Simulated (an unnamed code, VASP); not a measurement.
**SrCl2: VASP beside the unnamed code**

INCAR

```
SYSTEM = SrCl2
  ALGO = Normal
  EDIFF = 1E-6
  ENCUT = 500
  GGA = PE
  GGA_COMPAT = .FALSE.
  ISIF = 2
  ISMEAR = 0
  LASPH = .TRUE.
  LCHARG = .FALSE.
  LREAL = .FALSE.
  LWAVE = .FALSE.
  NBANDS = 19
  NELM = 120
  PREC = Accurate
  SIGMA = 0.1
```

File KPOINTS:

```
k-points
0
G
  6 6 6
  0 0 0
```

File POSCAR:

```
SrCl2
1.0
    0.0000000000      3.3873373387      3.3873373387
    3.3873373387      0.0000000000      3.3873373387
    3.3873373387      3.3873373387      0.0000000000
Sr Cl
1 2
Direct
    0.0000000000      0.0000000000      0.0000000000
    0.2500000000      0.2500000000      0.2500000000
    0.7500000000      0.7500000000      0.7500000000
```

Input for the unnamed code:

```yaml
crystal:
  lattice:
    - [0.0, 3.3873373387, 3.3873373387]
    - [3.3873373387, 0.0, 3.3873373387]
    - [3.3873373387, 3.3873373387, 0.0]
  atoms:
    - { symbol: Sr, position: [0.0, 0.0, 0.0] }
    - { symbol: Cl, position: [0.25, 0.25, 0.25] }
    - { symbol: Cl, position: [0.75, 0.75, 0.75] }
basis:
  ecutwfc: 420
kpoints:
  mp_grid: { grid: [6, 6, 6] }
hamiltonian:
  xc: pbe
scf:
  occupations: { method: gaussian, width: 0.1 }
output:
  forces: true
  stress: true
  eigenvalues: true
```

Alike in both runs: task single point; functional PBE; k mesh 6 × 6 × 6; occupations gaussian, width 0.1 eV; no spin polarisation.

|  | VASP | unnamed code |
| --- | --- | --- |
| version | VASP 6.6.1 | unnamed code |
| potentials or method | VASP PAW PBE potentials, release 64 (Sr_sv, Cl), cutoff 500 eV | scalar-relativistic, plane waves, PAW |
| valence electrons in the cell | 24 | 24 |

VASP gave:

* gap on the k mesh at the Fermi level (eV): 5.45
* least direct gap on the mesh (eV): 5.45
* pressure (GPa): 5.2

Question: Which values does the unnamed code return?

Answer: gap on the k mesh at the Fermi level (eV): 5.45; least direct gap on the mesh (eV): 5.45; pressure (GPa): 5.0.
